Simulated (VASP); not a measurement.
Wanted: the native input for a VASP 6.6.1 run.

| Item | Value |
| --- | --- |
| Task | single point |
| Functional | PBE |
| Potentials or basis | VASP PAW PBE potentials, release 64 (Ru_pv) |
| Cutoff | 400 eV |
| k mesh | 15 × 15 × 1 |
| Occupations | methfessel-paxton, width 0.1 eV |
| Spin | no spin polarisation |
| Dipole correction | yes |
| Further INCAR settings | ALGO = Normal; EDIFF = 1e-06; NBANDS = 36; NELMDL = -8 |

The structure of Ru lies in POSCAR:

```
Ru
1.0
    2.7197522554      0.0000000000      0.0000000000
   -1.3598761277      2.3553745452      0.0000000000
    0.0000000000      0.0000000000     25.7508966147
Ru
4
Direct
    0.3333333333      0.6666666667      0.2330015956
    0.6666666667      0.3333333333      0.3141022675
    0.3333333333      0.6666666667      0.3965845192
    0.6666666667      0.3333333333      0.4795580165
```

One way to write it, as run:

INCAR

```
SYSTEM = Ru
PREC     = Accurate       ! precision mode
ENCUT    = 400            ! plane-wave cutoff, eV
EDIFF    = 1E-6           ! SCF threshold, eV
ISMEAR   = 1              ! smearing method
SIGMA    = 0.1            ! smearing width, eV
LREAL    = .False.        ! projectors in reciprocal space
LASPH    = .True.         ! aspherical terms in the spheres
NELM     = 120            ! most SCF steps
ALGO     = Normal         ! electronic algorithm
ISIF     = 2              ! what is computed and relaxed
LWAVE    = .False.        ! write WAVECAR
LCHARG   = .False.        ! write CHGCAR
LDIPOL   = .True.       
IDIPOL   = 3            
DIPOL    = 0.5 0.5 0.356
GGA      = PE             ! functional
NBANDS   = 36             ! bands
GGA_COMPAT= .False.      
NELMDL   = -8
```

KPOINTS

```
regular mesh
0
Gamma
  15 15 1
  0 0 0
```

Potentials or basis: VASP PAW PBE potentials, release 64 (Ru_pv).

The run is started by

```bash
$ cat potpaw_PBE.64/Ru_pv/POTCAR > POTCAR
$ mpirun -np 1 vasp_std > vasp.out
```

It gave:

```yaml
Largest_force: 0.670 eV/Å
Band_gap_on_the_k_mesh: zero (bands 28 and 29 overlap by 2.28 eV)
```

Wall time 3.8 min on 1 thread of Intel(R) Xeon(R) Processor (Emerald Rapids), with other jobs on the host, peak memory 0.26 GiB.
